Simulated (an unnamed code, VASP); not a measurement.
## Two plane-wave programs on HfSiO4

```xyz
12
Lattice="-3.2862 3.2862 2.9816 3.2862 -3.2862 2.9816 3.2862 3.2862 -2.9816" Properties=species:S:1:pos:R:3 pbc="T T T"
Hf    0.0000    0.0000    0.0000
Hf    0.0000    3.2862    1.4908
Si    0.0000    0.0000    2.9816
Si    3.2862    0.0000    1.4908
O     2.0736    3.2862    1.0746
O     3.2863   -1.2126    2.5654
O     1.2126    0.0000    4.0562
O     3.2862    1.2126    2.5654
O     2.0736    0.0000    0.4162
O     0.0000    1.2126    1.9070
O     4.4989    0.0000    0.4162
O     3.2862    2.0736   -1.0746
```

Alike in both runs: task relaxation of cell and atoms; functional revPBE; dispersion D4; k mesh 5 × 5 × 5; occupations fermi-dirac, width 0.05 eV; no spin polarisation.

```csv
,VASP,unnamed code
version,VASP 6.6.1,unnamed code
potentials or method,"VASP PAW PBE potentials, release 64 (Hf_pv, Si, O)",unnamed-code PAW
plane-wave cutoff (eV),600,420
valence electrons in the cell,76,108
```

```csv
,VASP,unnamed code,unnamed code less VASP
"gap on the k mesh at the Fermi level, each at its own relaxed structure (eV)",5.48,5.47,-0.014
relaxed volume (Å³/atom),10.77,10.88,+0.117
relaxed length of the cell vector where the two differ most in proportion (Å),5.526,5.546,+0.0203
```

VASP's potentials were made for PBE, not for revPBE. VASP's potentials hold 76 valence electrons a cell and the unnamed code's 108, so a difference there can come from the potentials and not from the codes.

Spin-orbit coupling is off throughout. Noted on the unnamed code's run: odd divisions of the mesh miss points on the zone boundary, where band edges often lie, so the gap on the mesh can be too wide; the plane-wave basis is chosen anew once the cell has moved, so the energies of steps on either side of that aren't comparable.

Wall times: revPBE+D4 cell relaxation in the unnamed code, 22 s on 4 threads of Arm Neoverse V2. The hosts were shared, so the times are rough. The unnamed code was a development build.
